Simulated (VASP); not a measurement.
AlAs4: single point with PBE

Crystal: AlAs4.

```
Al As
1.0
    -1.84574    2.88716    4.85714
     1.84574   -2.88716    4.85714
     1.84574    2.88716   -4.85714
Al As
1 4
Direct
  0.00000 0.00000 0.00000
  0.12779 0.36208 0.76572
  0.87221 0.63792 0.23428
  0.40364 0.63792 0.76572
  0.59636 0.36208 0.23428
```

The cell was generated, and may not be a known phase.

- Program: VASP 6.6.1
- Task: single point
- Functional: PBE
- Potentials or basis: VASP PAW PBE potentials, release 64 (Al, As)
- Cutoff: 500 eV
- k mesh: 5 × 5 × 5
- Occupations: gaussian, width 0.2 eV
- Spin: no spin polarisation

- Pressure: 0.2 GPa
- Largest force: 0.005 eV/Å
- Band gap on the k mesh: zero (an odd number of electrons rules out a gap without spin polarisation)

Forces on the atoms (eV/Å):
```
Al   0.000  0.000  0.000
As   0.000 -0.003 -0.005
As   0.000  0.003  0.005
As   0.000 -0.003  0.005
As   0.000  0.003 -0.005
```

Stress tensor (GPa, compression positive):
```
 0.57  0.00  0.00
 0.00 -0.20  0.00
 0.00  0.00  0.33
```

Levels at points of the mesh, in eV from the Fermi level:
| k point | band 7 | band 8 | band 9 | band 10 | band 11 | band 12 | band 13 | band 14 | band 15 | band 16 |
| --- | --- | --- | --- | --- | --- | --- | --- | --- | --- | --- |
| (0.00, 0.00, 0.00) | -5.21 | -1.40 | -1.29 | -0.56 | 0.61 | 1.28 | 1.70 | 1.96 | 2.75 | 3.63 |

Run time: 56 s on 1 thread of Intel Xeon 8481C (shared host), peak memory 0.32 GiB.

Caveat: the k points lie up to 0.36 Å⁻¹ apart, too coarse for converged energies and pressures of a metal; an odd number of electrons without spin polarisation forces a metal; a magnetic or distorted state may lie lower.
